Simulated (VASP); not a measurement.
The system is AlC.

```
Al C
1.0
     2.96177    0.00000    0.00000
     0.00000    2.96177    0.00000
     0.00000    0.00000    3.43552
Al C
1 1
Direct
  0.50000 0.50000 0.50000
  0.00000 0.00000 0.00000
```

The cell was generated, and may not be a known phase.

* Program: VASP 6.6.1
* Task: relaxation of cell and atoms
* Functional: PBE
* Potentials or basis: VASP PAW PBE potentials, release 64 (Al, C)
* Cutoff: 600 eV
* k mesh: 7 × 7 × 6
* Occupations: gaussian, width 0.2 eV
* Spin: no spin polarisation

At the start: pressure -26.2 GPa; volume 15.07 Å³/atom.

Q: How do energy, volume and symmetry change on relaxing?

A: Over 11 steps the energy falls by 715.6 meV/atom and the volume is 9.76 Å³/atom (-35.2 %); space group P4/mmm (No. 123, to 0.1 Å) before, Pm-3m (No. 221, to 0.1 Å).

The path:
```csv
step,energy change (eV),largest force (eV/Å),pressure (GPa),volume (Å³)
1,0.0000,0.0000,-26.21,30.14
2,-1.3018,0.0000,-7.42,20.60
3,-1.3333,0.0000,0.16,19.53
4,-1.3333,0.0000,1.68,19.35
5,-1.3726,0.0000,2.03,19.32
6,-1.4106,0.0000,3.87,19.10
7,-1.4137,0.0000,2.80,19.25
8,-1.4277,0.0000,3.23,19.18
9,-1.4277,0.0000,3.29,19.17
10,-1.4253,0.0000,-3.59,19.99
11,-1.4312,0.0000,0.15,19.53
```

Final structure:
```
CELL_PARAMETERS angstrom
2.72046 0.00000 0.00000
0.00000 2.72046 0.00000
0.00000 0.00000 2.63819
ATOMIC_POSITIONS crystal
Al 0.50000 0.50000 0.50000
C 0.00000 0.00000 0.00000
```

Caveat: the volume moved by over 15 % at a fixed basis, so the end points are rough; an odd number of electrons without spin polarisation forces a metal; a magnetic or distorted state may lie lower.

Timing: the PBE cell relaxation behind this (2 atoms in its input) took 39 s (wall time) on one MPI rank of Intel Xeon (Emerald Rapids). Launch command: `mpirun -np 1 vasp_std > vasp.out`. The host was shared, so the time is rough.
